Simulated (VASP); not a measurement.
Set up this calculation in VASP 6.6.1, as the native input.

| Item | Value |
| --- | --- |
| Task | single point |
| Functional | PBEsol |
| Potentials or basis | VASP PAW PBE potentials, release 64 (Ag, Cl) |
| Cutoff | 500 eV |
| k mesh | 4 × 4 × 4 |
| Occupations | gaussian, width 0.01 eV |
| Spin | no spin polarisation |
| Dipole correction | no |
| Further INCAR settings | ALGO = Normal; EDIFF = 1e-06; NBANDS = 16 |

The structure of AgCl lies in POSCAR:

```
AgCl
1.0
    0.0000000000      2.7731838126      2.7731838126
    2.7731838126      0.0000000000      2.7731838126
    2.7731838126      2.7731838126      0.0000000000
Ag Cl
1 1
Direct
    0.0000000000      0.0000000000      0.0000000000
    0.5000000000      0.5000000000      0.5000000000
```

These files were run (other wordings do the same):

INCAR

```
ALGO = Normal
EDIFF = 1E-6
ENCUT = 500
GGA = PS
GGA_COMPAT = False
ISIF = 2
ISMEAR = 0
LASPH = True
LCHARG = False
LREAL = False
LWAVE = False
NBANDS = 16
NELM = 120
PREC = Accurate
SIGMA = 0.01
```

KPOINTS

```
k-points
0
Gamma
  4 4 4
```

Potentials or basis: VASP PAW PBE potentials, release 64 (Ag, Cl).

The run is started by

```sh
$ cat potpaw_PBE.64/Ag/POTCAR potpaw_PBE.64/Cl/POTCAR > POTCAR
$ mpirun -np 1 vasp_std > vasp.out
```

Results of the run:

| Item | Value |
| --- | --- |
| Pressure | -2.6 GPa |
| Band gap on the k mesh | 0.73 eV (least direct gap 3.05 eV) |

Caveat: the k points lie up to 0.49 Å⁻¹ apart; semilocal functionals underestimate gaps, and a narrow one can read as zero; the PAW data sets were made with another functional, which shifts forces and pressure a little.

It took 14 s on 1 thread of Intel Xeon 8259CL, on a shared host, peak memory 0.16 GiB.
